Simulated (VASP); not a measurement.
# SbSe5 (P-3m1) in VASP: further runs

SbSe5 is run at these levels: PBE; tasks: single point.

Everything below comes from runs of VASP 6.6.1. Logs are shortened: lines on timing, memory, paths and dates and some standing lists are left out, and cuts for length are marked.

## (1) The cell of the first run

Symmetry: P-3m1, No. 164, trigonal system. The conventional cell has a = 3.908 Å, b = 3.908 Å, c = 11.260 Å, α = 90.00°, β = 90.00°, γ = 120.00°. Sb (site symmetry -3m) has 6 Se at 2.83 Å within 3.7 Å. Se (site symmetry 3m) has 3 Sb at 2.83 Å and 3 Se at 3.27 Å within 3.7 Å. Se (site symmetry 3m) has 6 Se at 2.74 to 3.27 Å within 3.6 Å. Within 3.6 Å of Se (site symmetry -3m) lie 6 Se at 2.74 Å.

## (2) Single point, PBE

Contents of INCAR:

```
ALGO = Normal
EDIFF = 1E-6
ENCUT = 500
GGA = PE
GGA_COMPAT = F
ISIF = 2
ISMEAR = 0
LASPH = T
LCHARG = T
LELF = T
LREAL = F
LVHAR = T
LWAVE = F
NBANDS = 26
NELM = 120
PREC = Accurate
SIGMA = 0.1
```

Contents of KPOINTS:

```
k-points
0
Gamma
  6 6 2
```

Contents of POSCAR:

```
SbSe5
1.0
    3.9075125303      0.0000000000      0.0000000000
   -1.9537562652      3.3840051169      0.0000000000
    0.0000000000      0.0000000000     11.2601110871
Sb Se
1 5
Direct
    0.0000000000      0.0000000000      0.0000000000
    0.3333333333      0.6666666667      0.1511870048
    0.6666666667      0.3333333333      0.8488129952
    0.3333333333      0.6666666667      0.6385856646
    0.0000000000      0.0000000000      0.5000000000
    0.6666666667      0.3333333333      0.3614143354
```

Potentials or basis: VASP PAW PBE potentials, release 64 (Sb, Se).

On the command line:

```sh
$ cat potpaw_PBE.64/Sb/POTCAR potpaw_PBE.64/Se/POTCAR > POTCAR
$ mpirun -np 1 vasp_std > vasp.out
```

OUTCAR:

```text
EDIFF = 1E-6
   ENCUT = 500
   GGA = PE
   ISIF = 2
   ISMEAR = 0
   LASPH = T
   LREAL = F
   NELM = 120
   PREC = Accurate

 ion  position               nearest neighbor table
   1  0.000  0.000  0.000-   2 2.83   3 2.83   3 2.83   2 2.83   3 2.83   2 2.83
   2  0.333  0.667  0.151-   1 2.83   1 2.83   1 2.83
   3  0.667  0.333  0.849-   1 2.83   1 2.83   1 2.83
   4  0.333  0.667  0.639-   5 2.74   5 2.74   5 2.74
   5  0.000  0.000  0.500-   4 2.74   6 2.74   6 2.74   4 2.74   6 2.74   4 2.74
   6  0.667  0.333  0.361-   5 2.74   5 2.74   5 2.74

  LATTYP: Found a hexagonal cell.
 ALAT       =     3.9075125303
 C/A-ratio  =     2.8816570644

  Lattice vectors:

 A1 = (   3.9075125303,   0.0000000000,   0.0000000000)
 A2 = (  -1.9537562652,   3.3840051169,   0.0000000000)
 A3 = (   0.0000000000,   0.0000000000,  11.2601110871)

Analysis of symmetry for initial positions (statically):
=====================================================================
 Subroutine PRICEL returns:
 Original cell was already a primitive cell.

 Routine SETGRP: Setting up the symmetry group for a
 hexagonal supercell.

 Subroutine GETGRP returns: Found 12 space group operations
 (whereof 12 operations were pure point group operations)
 out of a pool of 24 trial point group operations.

The static configuration has the point symmetry D_3d.

Analysis of symmetry for dynamics (positions and initial velocities):
=====================================================================
 Subroutine PRICEL returns:
 Original cell was already a primitive cell.

 Routine SETGRP: Setting up the symmetry group for a
 hexagonal supercell.

 Subroutine GETGRP returns: Found 12 space group operations
 (whereof 12 operations were pure point group operations)
 out of a pool of 24 trial point group operations.

The dynamic configuration has the point symmetry D_3d.

 Subroutine INISYM returns: Found 12 space group operations
 (whereof 12 operations are pure point group operations),
 and found     1 'primitive' translations

----------------------------------------------------------------------------------------

                                     Primitive cell

  volume of cell :     148.8929

  direct lattice vectors                    reciprocal lattice vectors
     3.907512530  0.000000000  0.000000000     0.255917286  0.147753914  0.000000000
    -1.953756265  3.384005117  0.000000000     0.000000000  0.295507827  0.000000000
     0.000000000  0.000000000 11.260111087     0.000000000  0.000000000  0.088809071

  length of vectors
     3.907512530  3.907512530 11.260111087     0.295507827  0.295507827  0.088809071

  position of ions in fractional coordinates (direct lattice)
     0.000000000  0.000000000  0.000000000
     0.333333333  0.666666667  0.151187005
     0.666666667  0.333333333  0.848812995
     0.333333333  0.666666667  0.638585665
     0.000000000  0.000000000  0.500000000
     0.666666667  0.333333333  0.361414335

  ion indices of the primitive-cell ions
   primitive index   ion index
                 1           1
                 2           2
                 3           3
                 4           4
                 5           5
                 6           6

----------------------------------------------------------------------------------------

 KPOINTS: k-points

Automatic generation of k-mesh.
 Grid dimensions read from file:
 generate k-points for:    6    6    2

 Generating k-lattice:

  Cartesian coordinates                     Fractional coordinates (reciprocal lattice)
     0.042652881  0.024625652  0.000000000     0.166666667  0.000000000  0.000000000
     0.000000000  0.049251305  0.000000000     0.000000000  0.166666667  0.000000000
     0.000000000  0.000000000  0.044404535     0.000000000  0.000000000  0.500000000

  Length of vectors
     0.049251305  0.049251305  0.044404535

  Shift w.r.t. Gamma in fractional coordinates (k-lattice)
     0.000000000  0.000000000  0.000000000

 Subroutine IBZKPT returns following result:
 ===========================================

 Found     14 irreducible k-points:

 Following reciprocal coordinates:
            Coordinates               Weight
  0.000000  0.000000  0.000000      1.000000
  0.166667  0.000000  0.000000      6.000000
  0.333333  0.000000  0.000000      6.000000
  0.500000  0.000000  0.000000      3.000000
  0.166667  0.166667  0.000000      6.000000
  0.333333  0.166667  0.000000     12.000000
  0.333333  0.333333  0.000000      2.000000
  0.000000  0.000000  0.500000      1.000000
  0.166667  0.000000  0.500000      6.000000
  0.333333  0.000000  0.500000      6.000000
  0.500000  0.000000  0.500000      3.000000
  0.166667  0.166667  0.500000      6.000000
  0.333333  0.166667  0.500000     12.000000
  0.333333  0.333333  0.500000      2.000000
   k-points           NKPTS =     14   k-points in BZ     NKDIM =     14   number of bands    NBANDS=     26
   number of dos      NEDOS =    301   number of ions     NIONS =      6
   total plane-waves  NPLWV =  65856
   dimension x,y,z NGX =    28 NGY =   28 NGZ =   84
   dimension x,y,z NGXF=    56 NGYF=   56 NGZF=  168
   ions per type =               1   5
   NGX,Y,Z   is equivalent  to a cutoff of  11.91, 11.91, 12.40 a.u.
   NGXF,Y,Z  is equivalent  to a cutoff of  23.83, 23.83, 24.80 a.u.
 SYSTEM =  unknown system
   PREC   = accura    normal or accurate (medium, high low for compatibility)
   ISTART =      0    job   : 0-new  1-cont  2-samecut
   ICHARG =      2    charge: 1-file 2-atom 10-const
   ISPIN  =      1    spin polarized calculation?
   LNONCOLLINEAR =      F non collinear calculations
   LSORBIT =      F    spin-orbit coupling
   LASPH  =      T    aspherical Exc in radial PAW
   ENCUT  =  500.0 eV  36.75 Ry    6.06 a.u.   7.12  7.12 20.53*2*pi/ulx,y,z
   NELM   =    120;   NELMIN=  2; NELMDL= -5     # of ELM steps
   EDIFF  = 0.1E-05   stopping-criterion for ELM
   LREAL  =      F    real-space projection
   EDIFFG = 0.1E-04   stopping-criterion for IOM
   NSW    =      0    number of steps for IOM
   IBRION =     -1    ionic relax: 0-MD 1-quasi-New 2-CG
   NFREE  =      0    steps in history (QN), initial steepest desc. (CG)
   ISIF   =      2    stress and relaxation
   ISYM   =      2    0-nonsym 1-usesym 2-fastsym
   POTIM  = 0.5000    time-step for ionic-motion
   TEBEG  =    0.0;   TEEND  =   0.0 temperature during run
   PSTRESS=    0.0 pullay stress
   NELECT =      35.0000    total number of electrons
   NUPDOWN=      -1.0000    fix difference up-down
   EMIN   =  10.00;   EMAX   =-10.00  energy-range for DOS
   EFERMI =   0.00;   METHOD = LEGACY
   ISMEAR =     0;   SIGMA  =   0.10  broadening in eV -4-tet -1-fermi 0-gaus
   EFERMI_NEDOS =   21; number of points for ismear=-14 and -15
   IALGO  =     38    algorithm
   IMIX   =      4    mixing-type and parameters
     AMIX     =   0.40;   BMIX     =  1.00
     AMIX_MAG =   1.60;   BMIX_MAG =  1.00
  volume/ion in A,a.u.               =      24.82       167.46
  Fermi-wavevector in a.u.,A,eV,Ry     =   1.010352  1.909289 13.888987  1.020812
  Thomas-Fermi vector in A             =   2.143336
   LORBIT       =      0    0 simple, 1 ext, 2 COOP (PROOUT), +10 PAW based schemes
   GGA     = PE    functional components
   LHFCALC =     F    Hartree Fock is set to
   AEXX    =    0.0000 exact exchange contribution
   IVDW    =     0    specifies the selected vdW correction
   LEPSILON=     F    determine dielectric tensor
   LRPA    =     F    only Hartree local field effects (RPA)
 non-spin polarized calculation
 Gauss-broadening in eV      SIGMA  =   0.10
  energy-cutoff  :      500.00
  volume of cell :      148.89
 maximum number of plane-waves:      3813
   NGX = 15   NGY = 15   NGZ = 41

 number of electron      34.9999998 magnetization

 Free energy of the ion-electron system (eV)
  ---------------------------------------------------
  ext. energy  EPLUGINS =         0.00000000
  ---------------------------------------------------
  free energy    TOTEN  =       -21.49488594 eV

  energy without entropy =      -21.47770855  energy(sigma->0) =      -21.48629725

 E-fermi :   4.4411     XC(G=0):  -9.6089

 val. band max:        4.4019443881   @ k =   0.3333   0.0000   0.0000
 cond. band min:       4.5091721857   @ k =   0.1667   0.0000   0.0000
 fundamental gap:      0.1072277976
 Fermi energy:         4.4410774535

 k-point     1 :       0.0000    0.0000    0.0000
  band No.  band energies     occupation
      1     -11.2539      2.00000
      2      -9.8525      2.00000
      3      -9.0363      2.00000
      4      -7.9609      2.00000
      5      -6.0754      2.00000
      6      -3.4537      2.00000
[... 18 lines left out ...]
     25      10.2094      0.00000
     26      11.2698      0.00000

 k-point     2 :       0.1667    0.0000    0.0000
  band No.  band energies     occupation
      1     -10.9975      2.00000
      2      -9.6002      2.00000
      3      -8.8590      2.00000
      4      -7.8758      2.00000
      5      -6.3300      2.00000
      6      -3.6848      2.00000
[... 18 lines left out ...]
     25      10.0646      0.00000
     26      10.3831      0.00000

 k-point     3 :       0.3333    0.0000    0.0000
  band No.  band energies     occupation
      1     -10.2924      2.00000
      2      -8.9446      2.00000
      3      -8.4435      2.00000
      4      -7.8464      2.00000
      5      -7.0476      2.00000
      6      -4.3195      2.00000
[... 282 lines left out ...]
 k-point    13 :       0.3333    0.1667    0.5000
  band No.  band energies     occupation
      1      -9.7143      2.00000
      2      -8.4961      2.00000
      3      -8.2049      2.00000
      4      -7.9438      2.00000
      5      -7.5698      2.00000
      6      -4.7521      2.00000
[... 18 lines left out ...]
     25       9.4530      0.00000
     26      10.0104      0.00000

 k-point    14 :       0.3333    0.3333    0.5000
  band No.  band energies     occupation
      1      -9.2468      2.00000
      2      -8.0840      2.00000
      3      -8.0840      2.00000
      4      -8.0669      2.00000
      5      -8.0669      2.00000
      6      -5.0089      2.00000
[... 18 lines left out ...]
     25      11.4036      0.00000
     26      11.5172      0.00000

------------------------ aborting loop because EDIFF is reached ----------------------------------------

  FORCE on cell =-STRESS in cart. coord.  units (eV):
  Direction    XX          YY          ZZ          XY          YZ          ZX
  --------------------------------------------------------------------------------------
  -------------------------------------------------------------------------------------
  Total       -0.2236336     -0.2236336      0.4593460      0.0000000      0.0000000      0.0000000
  in kB       -2.4064323     -2.4064323      4.9428388      0.0000000      0.0000000      0.0000000
  external PRESSURE =       0.0433247 kB  Pullay stress =       0.0000000 kB

 VOLUME and BASIS-vectors are now :
 -----------------------------------------------------------------------------
  energy-cutoff  :      500.00
  volume of cell :      148.89
      direct lattice vectors                 reciprocal lattice vectors
     3.907512530  0.000000000  0.000000000     0.255917286  0.147753914  0.000000000
    -1.953756265  3.384005117  0.000000000     0.000000000  0.295507827  0.000000000
     0.000000000  0.000000000 11.260111087     0.000000000  0.000000000  0.088809071

 POSITION                                       TOTAL-FORCE (eV/Angst)
 -----------------------------------------------------------------------------------
      0.00000      0.00000      0.00000         0.000000      0.000000      0.000000
     -0.00000      2.25600      1.70238        -0.000000     -0.000000      0.018687
      1.95376      1.12800      9.55773         0.000000      0.000000     -0.018687
     -0.00000      2.25600      7.19055        -0.000000     -0.000000     -0.060778
      0.00000      0.00000      5.63006         0.000000      0.000000      0.000000
      1.95376      1.12800      4.06957        -0.000000      0.000000      0.060778
 -----------------------------------------------------------------------------------
    total drift:                                0.000000     -0.000000     -0.000000

  FREE ENERGIE OF THE ION-ELECTRON SYSTEM (eV)
  ---------------------------------------------------
  free  energy   TOTEN  =       -21.4948859427 eV

  energy  without entropy=      -21.4777085485  energy(sigma->0) =      -21.48629725
```

Wall time 55 s (1 thread of Intel Xeon 8481C, shared host); peak memory 0.25 GiB.

Results:

```
Free energy            : -21.4949 eV
Pressure               : 0.0 GPa
Largest force          : 0.061 eV/Å
Band gap on the k mesh : zero (an odd number of electrons rules out a gap without spin polarisation)
```

Forces in eV/Å, atoms in the order of the input:
```
Sb   0.000  0.000  0.000
Se   0.000  0.000  0.019
Se   0.000  0.000 -0.019
Se   0.000  0.000 -0.061
Se   0.000  0.000  0.000
Se   0.000  0.000  0.061
```

Caveat: spin-orbit coupling is left out, which moves the levels of the heavy elements; an odd number of electrons without spin polarisation forces a metal; a magnetic or distorted state may lie lower.

## (3) Single point, PBE

This run uses another cell than the first one, of 30.37 Å³/atom.

Contents of INCAR:

```
SYSTEM = SbSe5
ALGO = Normal
EDIFF = 1E-6
ENCUT = 500
GGA = PE
GGA_COMPAT = .False.
ISIF = 2
ISMEAR = 0
LASPH = .True.
LCHARG = .False.
LREAL = .False.
LWAVE = .False.
NBANDS = 26
NELM = 120
PREC = Accurate
SIGMA = 0.2
```

Contents of KPOINTS:

```
k-points
0
Gamma
  4 4 3
  0 0 0
```

Contents of POSCAR:

```
SbSe5
1.0
    6.1222352889      0.0000000000      0.0000000000
   -3.0611176444      5.3020112881      0.0000000000
    0.0000000000      0.0000000000      5.6139388100
Sb Se
1 5
Direct
    0.0000000000      0.0000000000      0.0000000000
    0.5000000000      0.0000000000      0.0000000000
    0.0000000000      0.5000000000      0.0000000000
    0.5000000000      0.5000000000      0.0000000000
    0.3333333333      0.6666666667      0.3441714009
    0.6666666667      0.3333333333      0.6558285991
```

Potentials or basis: VASP PAW PBE potentials, release 64 (Sb, Se).

On the command line:

```sh
$ cat potpaw_PBE.64/Sb/POTCAR potpaw_PBE.64/Se/POTCAR > POTCAR
$ mpirun -np 1 vasp_std > vasp.out
```

Wall time 44 s (1 thread of Intel Xeon 8481C, shared host); peak memory 0.3 GiB.

Results (log left out):

```
Free energy            : -19.0006 eV
Pressure               : 0.2 GPa
Largest force          : 0.087 eV/Å
Band gap on the k mesh : zero (an odd number of electrons rules out a gap without spin polarisation)
```

Forces in eV/Å, atoms in the order of the input:
```
Sb   0.000  0.000  0.000
Se   0.000  0.000  0.000
Se   0.000  0.000  0.000
Se   0.000  0.000  0.000
Se   0.000  0.000  0.087
Se   0.000  0.000 -0.087
```

Levels at points of the mesh, in eV from the Fermi level:
```csv
k point,band 13,band 14,band 15,band 16,band 17,band 18,band 19,band 20,band 21,band 22
"(0.00, 0.00, 0.00)",-1.64,-1.44,-1.44,0.24,0.25,0.66,0.66,2.13,2.13,3.89
"(0.50, 0.00, 0.00)",-1.96,-1.79,-1.41,-1.08,-0.61,-0.10,0.27,0.87,2.24,2.43
```

Caveat: the k points lie up to 0.37 Å⁻¹ apart, too coarse for converged energies and pressures of a metal; spin-orbit coupling is left out, which moves the levels of the heavy elements; an odd number of electrons without spin polarisation forces a metal; a magnetic or distorted state may lie lower.

The gap in the log of VASP goes by the Fermi energy; the results here count the filled bands.